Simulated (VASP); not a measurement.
Write the native input for VASP 6.6.1 that does the following.

```yaml
Task: single point
Functional: PBE
Potentials_or_basis: VASP PAW PBE potentials, release 64 (Zn, Cd, Te)
Cutoff: 500 eV
k_mesh: 10 × 10 × 4
Occupations: gaussian, width 0.1 eV
Spin: no spin polarisation
Dipole_correction: no
Further_INCAR_settings: ALGO = Normal; EDIFF = 1e-06; NBANDS = 46
```

The structure of ZnCd3Te4 lies in POSCAR:

```
ZnCd3Te4
1.0
    4.2827710938      0.0000000000      0.0000000000
    0.0000000000      4.2827710938      0.0000000000
    0.0000000000      0.0000000000     12.0665043293
Zn Cd Te
1 3 4
Direct
    0.5000000000      0.5000000000      0.5000000000
    0.0000000000      0.0000000000      0.7477538590
    0.0000000000      0.0000000000      0.2522461410
    0.5000000000      0.5000000000      0.0000000000
    0.0000000000      0.0000000000      0.5000000000
    0.5000000000      0.5000000000      0.2621786816
    0.0000000000      0.0000000000      0.0000000000
    0.5000000000      0.5000000000      0.7378213184
```

The input as run:

INCAR

```
ALGO = Normal
EDIFF = 1E-6
ENCUT = 500
GGA = PE
GGA_COMPAT = F
ISIF = 2
ISMEAR = 0
LASPH = T
LCHARG = F
LREAL = F
LWAVE = F
NBANDS = 46
NELM = 120
PREC = Accurate
SIGMA = 0.1
```

KPOINTS

```
k-points
0
Gamma
  10 10 4
```

Potentials or basis: VASP PAW PBE potentials, release 64 (Zn, Cd, Te).

Command:

```console
$ cat potpaw_PBE.64/Zn/POTCAR potpaw_PBE.64/Cd/POTCAR potpaw_PBE.64/Te/POTCAR > POTCAR
$ mpirun -np 1 vasp_std > vasp.out
```

Results of the run:

```json
{"Pressure": "0.1 GPa", "Band gap on the k mesh": "zero (band 36 reaches 4.13 eV, above the bottom of band 37 at 2.52 eV)"}
```

Caveat: spin-orbit coupling is left out, which moves the levels of the heavy elements.

Wall time 12 min on 1 thread of AMD EPYC 7R13, on a shared host, peak memory 0.63 GiB.
